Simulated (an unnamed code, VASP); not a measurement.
# One calculation of PbF2, two programs

```
F Pb
1.0
     4.24274    0.00000    0.00000
    -2.12137    3.67432    0.00000
     0.00000    0.00000   23.66046
F Pb
6 3
Direct
  0.00000 0.00000 0.31698
  0.33333 0.66667 0.39019
  0.66667 0.33333 0.46340
  0.00000 0.00000 0.53660
  0.33333 0.66667 0.60981
  0.66667 0.33333 0.68302
  0.66667 0.33333 0.35359
  0.33333 0.66667 0.50000
  0.00000 0.00000 0.64641
```

Alike in both runs: task single point; functional PBE; k mesh 9 × 9 × 1; occupations fermi-dirac, width 0.025 eV; no spin polarisation.

|  | VASP | unnamed code |
| --- | --- | --- |
| version | VASP 6.6.1 | unnamed code |
| potentials or method | VASP PAW PBE potentials, release 64 (F, Pb_d), cutoff 520 eV | scalar-relativistic, plane waves, PAW |
| valence electrons in the cell | 84 | 84 |

```csv
,VASP,unnamed code,unnamed code less VASP
gap on the k mesh at the Fermi level (eV),4.27,4.27,+0.006
least direct gap on the mesh (eV),4.36,4.37,+0.006
rms of the force components (eV/Å),0.122,0.122,-0.0003
```

Neither program's run includes spin-orbit coupling.

Run times:

|  | VASP | unnamed code |
| --- | --- | --- |
| wall time | not given | 10 s |
| run on | 1 core | 2 threads |
| processor | Intel Xeon 6975P-C (Granite Rapids) | Arm Neoverse V2 |
| launch command | `mpirun -np 1 vasp_std > vasp.out` | `dft run input.yaml --threads 2 --pin off --max-ram 5632MiB --backend cpu --events-out ev --progress --plain --runs-dir out` |

Each run was timed once on a shared host, so it is rough. A time includes anything else that the run computed. The unnamed code was a development build. These times show the scale of the cost.
